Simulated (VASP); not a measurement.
Wanted: the native input for a VASP 6.6.1 run.

```
Task                   : single point
Functional             : PBE
Dispersion             : D3(BJ)
Potentials or basis    : VASP PAW PBE potentials, release 64 (Ga_d, Sb)
Cutoff                 : 400 eV
k mesh                 : 6 × 6 × 1
Occupations            : gaussian, width 0.05 eV
Spin                   : no spin polarisation
Dipole correction      : yes
Further INCAR settings : ALGO = Normal; EDIFF = 1e-06; NBANDS = 26; NELMDL = -8
```

The structure of GaSb lies in POSCAR:

```
GaSb
1.0
    4.3491655765      0.0000000000      0.0000000000
   -2.1745827882      3.7664878745      0.0000000000
    0.0000000000      0.0000000000     18.9102903910
Ga Sb
2 2
Direct
    0.3333333333      0.6666666667      0.2752546411
    0.0000000000      1.0000000000      0.5134923997
    0.6666666667      0.3333333333      0.2379656741
    0.3333333333      0.6666666667      0.4762034326
```

The input as run:

INCAR

```
SYSTEM = GaSb
PREC = Accurate
ENCUT = 400
EDIFF = 1E-6
ISMEAR = 0
SIGMA = 0.05
LREAL = .FALSE.
LASPH = .TRUE.
NELM = 120
ALGO = Normal
ISIF = 2
LWAVE = .FALSE.
LCHARG = .FALSE.
LDIPOL = .TRUE.
IDIPOL = 3
DIPOL = 0.5 0.5 0.376
GGA = PE
IVDW = 12
NBANDS = 26
GGA_COMPAT = .FALSE.
NELMDL = -8
```

KPOINTS

```
Automatic mesh
0
G
  6 6 1
  0 0 0
```

Potentials or basis: VASP PAW PBE potentials, release 64 (Ga_d, Sb).

Run with:

```bash
$ cat potpaw_PBE.64/Ga_d/POTCAR potpaw_PBE.64/Sb/POTCAR > POTCAR
$ mpirun -np 1 vasp_std > vasp.out
```

Results of the run:

| Property | Result |
| --- | --- |
| Largest force | 0.309 eV/Å |
| Band gap on the k mesh | 0.21 eV |
| Dispersion energy per atom | -0.191 eV |

Caveat: semilocal functionals underestimate gaps, and a narrow one can read as zero; spin-orbit coupling is left out, which moves the levels of the heavy elements.

Wall time 72 s on 1 thread of Intel Xeon 8481C (shared host), peak memory 0.3 GiB.
